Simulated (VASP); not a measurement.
# Mn (P6_3/mmc) in VASP: single point with PBE+U

Aim: the single point of Mn with PBE+U.

Everything below comes from runs of VASP 6.6.1. Logs are shortened: lines on timing, memory, paths and dates and some standing lists are left out, and cuts for length are marked.

### 1 The cell of the first run

It takes space group P6_3/mmc (No. 194, hexagonal). The conventional cell has a = 2.546 Å, b = 2.546 Å, c = 4.073 Å, α = 90.00°, β = 90.00°, γ = 120.00°. Mn (site symmetry -6m2) has 12 Mn at 2.51 to 2.55 Å within 3.3 Å.

This isn't the form of Mn at room conditions, which is a 58-atom cubic cell.

### 2 Single point, PBE+U, collinear spin, antiferromagnetic start

Input file INCAR:

```
PREC = Accurate
ENCUT = 500
EDIFF = 1E-6
ISMEAR = 0
SIGMA = 0.1
LREAL = False
LASPH = True
NELM = 200
ALGO = Normal
ISIF = 2
LWAVE = False
LCHARG = False
ISPIN = 2
MAGMOM = 1.25 -1.25
LORBIT = 11
NUPDOWN = 0.0
LMAXMIX = 4
LDAU = True
LDAUTYPE = 2
LDAUL = 2
LDAUU = 4
LDAUJ = 0
LDAUPRINT = 1
GGA = PE
NBANDS = 24
GGA_COMPAT = False
```

Input file KPOINTS:

```
Automatic mesh
0
Gamma
  7 7 4
```

Input file POSCAR:

```
Mn
1.0
    2.5456128957      0.0000000000      0.0000000000
   -1.2728064479      2.2045654359      0.0000000000
    0.0000000000      0.0000000000      4.0729806331
Mn
2
Direct
    0.3333333333      0.6666666667      0.2500000000
    0.6666666667      0.3333333333      0.7500000000
```

Potentials or basis: VASP PAW PBE potentials, release 64 (Mn_pv).

Launch:

```sh
$ cat potpaw_PBE.64/Mn_pv/POTCAR > POTCAR
$ mpirun -np 1 vasp_std > vasp.out
```

OUTCAR:

```text
PREC = Accurate
   ENCUT = 500
   EDIFF = 1E-6
   ISMEAR = 0
   LREAL = False
   LASPH = True
   NELM = 200
   ISIF = 2
   ISPIN = 2
   LORBIT = 11
   NUPDOWN = 0.0
   GGA = PE

 ion  position               nearest neighbor table
   1  0.333  0.667  0.250-   2 2.51   2 2.51   2 2.51   2 2.51   2 2.51   2 2.51
   2  0.667  0.333  0.750-   1 2.51   1 2.51   1 2.51   1 2.51   1 2.51   1 2.51

  LATTYP: Found a hexagonal cell.
 ALAT       =     2.5456128957
 C/A-ratio  =     1.6000000000

  Lattice vectors:

 A1 = (   2.5456128957,   0.0000000000,   0.0000000000)
 A2 = (  -1.2728064479,   2.2045654359,   0.0000000000)
 A3 = (   0.0000000000,   0.0000000000,   4.0729806331)

Analysis of symmetry for initial positions (statically):
=====================================================================
 Subroutine PRICEL returns:
 Original cell was already a primitive cell.

 Routine SETGRP: Setting up the symmetry group for a
 hexagonal supercell.

 Subroutine GETGRP returns: Found 24 space group operations
 (whereof 12 operations were pure point group operations)
 out of a pool of 24 trial point group operations.

The static configuration has the point symmetry D_3d.
 The point group associated with its full space group is D_6h.

Analysis of symmetry for dynamics (positions and initial velocities):
=====================================================================
 Subroutine PRICEL returns:
 Original cell was already a primitive cell.

 Routine SETGRP: Setting up the symmetry group for a
 hexagonal supercell.

 Subroutine GETGRP returns: Found 24 space group operations
 (whereof 12 operations were pure point group operations)
 out of a pool of 24 trial point group operations.

The dynamic configuration has the point symmetry D_3d.
 The point group associated with its full space group is D_6h.

Analysis of structural, dynamic, and magnetic symmetry:
=====================================================================
 Subroutine PRICEL returns:
 Original cell was already a primitive cell.

 Routine SETGRP: Setting up the symmetry group for a
 hexagonal supercell.

 Subroutine GETGRP returns: Found 24 space group operations
 (whereof 12 operations were pure point group operations)
 out of a pool of 24 trial point group operations.

The overall configuration has the point symmetry D_3d.
 The point group associated with its full space group is D_6h.

 Subroutine INISYM returns: Found 24 space group operations
 (whereof 12 operations are pure point group operations),
 and found     1 'primitive' translations

----------------------------------------------------------------------------------------

                                     Primitive cell

  volume of cell :      22.8574

  direct lattice vectors                    reciprocal lattice vectors
     2.545612896  0.000000000  0.000000000     0.392832705  0.226802068  0.000000000
    -1.272806448  2.204565436  0.000000000     0.000000000  0.453604136  0.000000000
     0.000000000  0.000000000  4.072980633     0.000000000  0.000000000  0.245520441

  length of vectors
     2.545612896  2.545612896  4.072980633     0.453604136  0.453604136  0.245520441

  position of ions in fractional coordinates (direct lattice)
     0.333333333  0.666666667  0.250000000
[... 142 lines left out ...]
 occupancies and eigenvectors

  o =  0.1004  v =  0.0000  0.0000  0.0000  0.0000  0.0000 -0.0000 -0.0000  1.0000 -0.0000 -0.0000      0.0000  0.0000  0.0000  0.0000  0.0000  0.0000  0.0000  0.0000  0.0000  0.0000
  o =  0.1279  v =  0.0000  0.0000  0.0000  0.0000  0.0000 -0.0243 -0.0000 -0.0000  0.0000 -0.9997      0.0000  0.0000  0.0000  0.0000  0.0000  0.0000  0.0000  0.0000  0.0000  0.0000
  o =  0.1279  v =  0.0000  0.0000  0.0000  0.0000  0.0000  0.9997  0.0000  0.0000 -0.0000 -0.0243      0.0000  0.0000  0.0000  0.0000  0.0000  0.0000  0.0000  0.0000  0.0000  0.0000
  o =  0.1991  v =  0.0000  0.0000  0.0000  0.0000  0.0000 -0.0000 -0.5428 -0.0000 -0.8399  0.0000      0.0000  0.0000  0.0000  0.0000  0.0000  0.0000  0.0000  0.0000  0.0000  0.0000
  o =  0.1991  v =  0.0000  0.0000  0.0000  0.0000  0.0000  0.0000 -0.8399 -0.0000  0.5428  0.0000      0.0000  0.0000  0.0000  0.0000  0.0000  0.0000  0.0000  0.0000  0.0000  0.0000
  o =  0.8198  v =  0.0000  0.0000 -1.0000 -0.0000  0.0000  0.0000  0.0000  0.0000  0.0000  0.0000      0.0000  0.0000  0.0000  0.0000  0.0000  0.0000  0.0000  0.0000  0.0000  0.0000
  o =  0.8732  v = -0.0000 -0.5427 -0.0000 -0.8399 -0.0000  0.0000  0.0000  0.0000  0.0000  0.0000      0.0000  0.0000  0.0000  0.0000  0.0000  0.0000  0.0000  0.0000  0.0000  0.0000
  o =  0.8732  v =  0.0000 -0.8399 -0.0000  0.5427 -0.0000  0.0000  0.0000  0.0000  0.0000  0.0000      0.0000  0.0000  0.0000  0.0000  0.0000  0.0000  0.0000  0.0000  0.0000  0.0000
  o =  0.8940  v = -0.0083 -0.0000  0.0000 -0.0000  1.0000  0.0000  0.0000  0.0000  0.0000  0.0000      0.0000  0.0000  0.0000  0.0000  0.0000  0.0000  0.0000  0.0000  0.0000  0.0000
  o =  0.8940  v =  1.0000 -0.0000  0.0000 -0.0000  0.0083  0.0000  0.0000  0.0000  0.0000  0.0000      0.0000  0.0000  0.0000  0.0000  0.0000  0.0000  0.0000  0.0000  0.0000  0.0000

atom =   2  type =  1  l = 2

 onsite density matrix

spin component  1

  0.1279 -0.0000  0.0000  0.0000 -0.0000
 -0.0000  0.1991 -0.0000 -0.0000  0.0000
  0.0000 -0.0000  0.1004  0.0000  0.0000
  0.0000 -0.0000  0.0000  0.1991  0.0000
 -0.0000  0.0000  0.0000  0.0000  0.1279

spin component  2

  0.8940 -0.0000  0.0000 -0.0000 -0.0000
 -0.0000  0.8732 -0.0000 -0.0000 -0.0000
  0.0000 -0.0000  0.8198 -0.0000  0.0000
 -0.0000 -0.0000 -0.0000  0.8732  0.0000
 -0.0000 -0.0000  0.0000  0.0000  0.8940

 occupancies and eigenvectors

  o =  0.1004  v = -0.0000  0.0000  1.0000 -0.0000 -0.0000  0.0000  0.0000  0.0000  0.0000  0.0000      0.0000  0.0000  0.0000  0.0000  0.0000  0.0000  0.0000  0.0000  0.0000  0.0000
  o =  0.1279  v = -0.0029 -0.0000 -0.0000 -0.0000 -1.0000  0.0000  0.0000  0.0000  0.0000  0.0000      0.0000  0.0000  0.0000  0.0000  0.0000  0.0000  0.0000  0.0000  0.0000  0.0000
  o =  0.1279  v =  1.0000  0.0000  0.0000 -0.0000 -0.0029  0.0000  0.0000  0.0000  0.0000  0.0000      0.0000  0.0000  0.0000  0.0000  0.0000  0.0000  0.0000  0.0000  0.0000  0.0000
  o =  0.1991  v = -0.0000 -0.5428  0.0000 -0.8399  0.0000  0.0000  0.0000  0.0000  0.0000  0.0000      0.0000  0.0000  0.0000  0.0000  0.0000  0.0000  0.0000  0.0000  0.0000  0.0000
  o =  0.1991  v =  0.0000 -0.8399  0.0000  0.5428  0.0000  0.0000  0.0000  0.0000  0.0000  0.0000      0.0000  0.0000  0.0000  0.0000  0.0000  0.0000  0.0000  0.0000  0.0000  0.0000
  o =  0.8198  v =  0.0000  0.0000  0.0000  0.0000  0.0000  0.0000 -0.0000 -1.0000 -0.0000  0.0000      0.0000  0.0000  0.0000  0.0000  0.0000  0.0000  0.0000  0.0000  0.0000  0.0000
  o =  0.8732  v =  0.0000  0.0000  0.0000  0.0000  0.0000 -0.0000 -0.5427  0.0000 -0.8399 -0.0000      0.0000  0.0000  0.0000  0.0000  0.0000  0.0000  0.0000  0.0000  0.0000  0.0000
  o =  0.8732  v =  0.0000  0.0000  0.0000  0.0000  0.0000  0.0000 -0.8399  0.0000  0.5427 -0.0000      0.0000  0.0000  0.0000  0.0000  0.0000  0.0000  0.0000  0.0000  0.0000  0.0000
  o =  0.8940  v =  0.0000  0.0000  0.0000  0.0000  0.0000 -0.0188  0.0000 -0.0000 -0.0000 -0.9998      0.0000  0.0000  0.0000  0.0000  0.0000  0.0000  0.0000  0.0000  0.0000  0.0000
  o =  0.8940  v =  0.0000  0.0000  0.0000  0.0000  0.0000 -0.9998 -0.0000 -0.0000  0.0000  0.0188      0.0000  0.0000  0.0000  0.0000  0.0000  0.0000  0.0000  0.0000  0.0000  0.0000

 number of electron      26.0000004 magnetization       0.0000000

 Free energy of the ion-electron system (eV)
  ---------------------------------------------------
  ext. energy  EPLUGINS =         0.00000000
  ---------------------------------------------------
  free energy    TOTEN  =       -11.00734560 eV

  energy without entropy =      -11.00214180  energy(sigma->0) =      -11.00474370

 E-fermi :  11.1900     XC(G=0): -13.4894

 val. band max:       11.1643042653   @ k =   0.2857   0.2857   0.0000
 cond. band min:      11.2680944721   @ k =   0.2857   0.0000   0.0000
 fundamental gap:      0.1037902068
 Fermi energy:        11.1900331361

 spin component 1

 k-point     1 :       0.0000    0.0000    0.0000
  band No.  band energies     occupation
      1     -39.0760      1.00000
      2     -38.7998      1.00000
      3     -38.7998      1.00000
      4     -35.3164      1.00000
      5     -34.8968      1.00000
      6     -34.8968      1.00000
[... 637 lines left out ...]
     23      31.2209      0.00000
     24      31.4714      0.00000
 Fermi energy:        11.1900331361

 spin component 2

 k-point     1 :       0.0000    0.0000    0.0000
  band No.  band energies     occupation
      1     -39.0760      1.00000
      2     -38.7998      1.00000
      3     -38.7998      1.00000
      4     -35.3164      1.00000
      5     -34.8968      1.00000
      6     -34.8968      1.00000
[... 637 lines left out ...]
     23      31.2209      0.00000
     24      31.4714      0.00000

------------------------ aborting loop because EDIFF is reached ----------------------------------------

  FORCE on cell =-STRESS in cart. coord.  units (eV):
  Direction    XX          YY          ZZ          XY          YZ          ZX
  --------------------------------------------------------------------------------------
  -------------------------------------------------------------------------------------
  Total        9.7465254      9.7465254      8.2086249     -0.0000000     -0.0000000     -0.0000000
  in kB      683.1761540    683.1761540    575.3780527     -0.0000000     -0.0000000     -0.0000000
  external PRESSURE =     647.2434535 kB  Pullay stress =       0.0000000 kB

 VOLUME and BASIS-vectors are now :
 -----------------------------------------------------------------------------
  energy-cutoff  :      500.00
  volume of cell :       22.86
      direct lattice vectors                 reciprocal lattice vectors
     2.545612896  0.000000000  0.000000000     0.392832705  0.226802068  0.000000000
    -1.272806448  2.204565436  0.000000000     0.000000000  0.453604136  0.000000000
     0.000000000  0.000000000  4.072980633     0.000000000  0.000000000  0.245520441

 POSITION                                       TOTAL-FORCE (eV/Angst)
 -----------------------------------------------------------------------------------
     -0.00000      1.46971      1.01825         0.000000     -0.000000      0.000000
      1.27281      0.73486      3.05474        -0.000000      0.000000      0.000000
 -----------------------------------------------------------------------------------
    total drift:                               -0.000000      0.000000     -0.000000

  FREE ENERGIE OF THE ION-ELECTRON SYSTEM (eV)
  ---------------------------------------------------
  free  energy   TOTEN  =       -11.0073456035 eV

  energy  without entropy=      -11.0021417982  energy(sigma->0) =      -11.00474370

 total charge

# of ion       s       p       d       tot
------------------------------------------
    1        0.430   6.403   5.080  11.914
    2        0.430   6.403   5.080  11.914
--------------------------------------------------
tot          0.861  12.806  10.161  23.828

 magnetization (x)

# of ion       s       p       d       tot
------------------------------------------
    1        0.013   0.073   3.592   3.677
    2       -0.013  -0.073  -3.592  -3.677
--------------------------------------------------
tot          0.000   0.000   0.000   0.000
```

It took 32 s on 1 thread of Intel Xeon 8481C, shared host; peak memory 0.15 GiB.

What came out:

* Free energy: -11.0073 eV
* Pressure: 64.7 GPa
* Net moment: 0.00 μB per cell
* Site moments: Mn +3.68, -3.68 μB
* Valence electrons inside the program's atomic spheres: Mn 11.91

Eigenvalues of the final occupation matrices:
| site | spin | trace | eigenvalues |
| --- | --- | --- | --- |
| site 1 d | 1 | 4.35 | 0.82 0.87 0.87 0.89 0.89 |
| site 1 d | 2 | 0.75 | 0.10 0.13 0.13 0.20 0.20 |
| site 2 d | 1 | 0.75 | 0.10 0.13 0.13 0.20 0.20 |
| site 2 d | 2 | 4.35 | 0.82 0.87 0.87 0.89 0.89 |

Caveat: the k points lie up to 0.41 Å⁻¹ apart; the total moment is fixed, so each spin has its own Fermi level; the U is typed as a test and isn't derived for this compound.
